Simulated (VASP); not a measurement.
Here is a VASP 6.6.1 calculation.

INCAR

```
SYSTEM = VAsF
PREC = Accurate ; ENCUT = 520
EDIFF = 1E-6 ; ISMEAR = -1
SIGMA = 0.1 ; LREAL = .False.
LASPH = .True. ; NELM = 60
ALGO = Normal ; ISIF = 2
LWAVE = .False. ; LCHARG = .False.
GGA = PE ; NBANDS = 34
```

Contents of KPOINTS:

```
Automatic mesh
0
Gamma
  5 5 3
  0 0 0
```

File POSCAR:

```
VAsF
1.0
    3.3284380000      0.0000000000      0.0000000000
    0.0000000000      3.3284380000      0.0000000000
    0.0000000000      0.0000000000      7.5317970000
As F V
2 2 2
Direct
    0.2500000000      0.2500000000      0.6117000000
    0.7500000000      0.7500000000      0.3883000000
    0.7500000000      0.2500000000      0.0000000000
    0.2500000000      0.7500000000      0.0000000000
    0.2500000000      0.2500000000      0.2558000000
    0.7500000000      0.7500000000      0.7442000000
```

Potentials or basis: VASP PAW PBE potentials, release 64 (As, F, V_sv).

Command:

```console
$ cat potpaw_PBE.64/As/POTCAR potpaw_PBE.64/F/POTCAR potpaw_PBE.64/V_sv/POTCAR > POTCAR
$ mpirun -np 1 vasp_std > vasp.out
```

(1) Predict the pressure.

(2) Predict the band gap on the k mesh.

(3) Predict the largest force.

Answers

(1) -7.4 GPa.

(2) zero (band 25 reaches 6.75 eV, above the bottom of band 26 at 6.15 eV).

(3) 3.031 eV/Å.

Caveat: the k points lie up to 0.38 Å⁻¹ apart; the run has no spin polarisation; forces of over 1 eV/Å act on the atoms, so gaps and moduli don't describe the material at rest.

The PBE single point behind this (6 atoms in its input) took 45 s of wall time on one MPI rank of Intel Xeon 6975P-C. The host was shared with other jobs, which can slow a run.
